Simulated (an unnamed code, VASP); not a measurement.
## One calculation of BAs, two programs

```
CELL_PARAMETERS angstrom
2.68079 0.00000 0.00000
-1.34039 2.32163 0.00000
0.00000 0.00000 4.28626
ATOMIC_POSITIONS crystal
B 0.00000 0.00000 0.00000
As 0.00000 0.00000 0.50000
```

Alike in both runs: functional PBE; k mesh 8 × 8 × 4; occupations gaussian, width 0.2 eV; no spin polarisation.

The unnamed code relaxed the structure, and its values are those at the end. VASP's run is a single point on that final structure, the one shown.

|  | VASP | unnamed code |
| --- | --- | --- |
| version | VASP 6.6.1 | unnamed code |
| potentials or method | VASP PAW PBE potentials, release 64 (B, As_d) | scalar-relativistic, plane waves, PAW |
| plane-wave cutoff (eV) | 560 | 420 |
| valence electrons in the cell | 18 | 18 |

The unnamed code gave:

```
gap on the k mesh at the Fermi level (eV) : none
pressure (GPa)                            : 0.1
```

Q: What did VASP give for the same quantities?

A: gap on the k mesh at the Fermi level (eV): none; pressure (GPa): 0.0.

A gap of «none» marks a metal or a gap that the smearing closes.

The k mesh is coarse, so the values compare programs but aren't converged.

How long it took:

- unnamed code: 4 s of wall time on 1 thread of an AMD EPYC 9R45 (Zen 5), started by `dft run input.yaml --threads 1 --pin off --max-ram 2560MiB --backend cpu --events-out ev --progress --plain --runs-dir out`.

Each run was timed once on a host shared with other jobs, which can slow it. The unnamed code's time covers its whole relaxation, of 7 steps. The unnamed code was a development build. These times show the scale of the cost.
